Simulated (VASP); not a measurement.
Input of a VASP 6.6.1 run:

INCAR

```
  PREC = Accurate
  ENCUT = 520
  EDIFF = 1E-6
  ISMEAR = 0
  SIGMA = 0.1
  LREAL = F
  LASPH = T
  NELM = 150
  ALGO = Normal
  ISIF = 2
  LWAVE = F
  LCHARG = F
  ISPIN = 2
  MAGMOM = 0 0 0 1
  LORBIT = 11
  LMAXMIX = 4
  GGA = PE
  NBANDS = 24
```

KPOINTS

```
Automatic mesh
0
Gamma
  6 6 6
```

Contents of POSCAR:

```
Al3Ru
1.0
   -2.6040120652      2.6040120652      2.6040120652
    2.6040120652     -2.6040120652      2.6040120652
    2.6040120652      2.6040120652     -2.6040120652
Al Ru
3 1
Direct
    0.0000000000      0.5000000000      0.5000000000
    0.5000000000      0.0000000000      0.5000000000
    0.5000000000      0.5000000000      0.0000000000
    0.0000000000      0.0000000000      0.0000000000
```

Potentials or basis: VASP PAW PBE potentials, release 64 (Al, Ru_pv).

Launch:

```bash
$ cat potpaw_PBE.64/Al/POTCAR potpaw_PBE.64/Ru_pv/POTCAR > POTCAR
$ mpirun -np 1 vasp_std > vasp.out
```

Task: Predict the net moment.

Result: 0.00 μB per cell.

Task: Predict the pressure.

Result: 0.1 GPa.

Cost: the PBE single point behind this (4 atoms in its input) needed 32 s on one MPI rank of AMD EPYC 9R45 (Zen 5). The host was shared with other jobs.
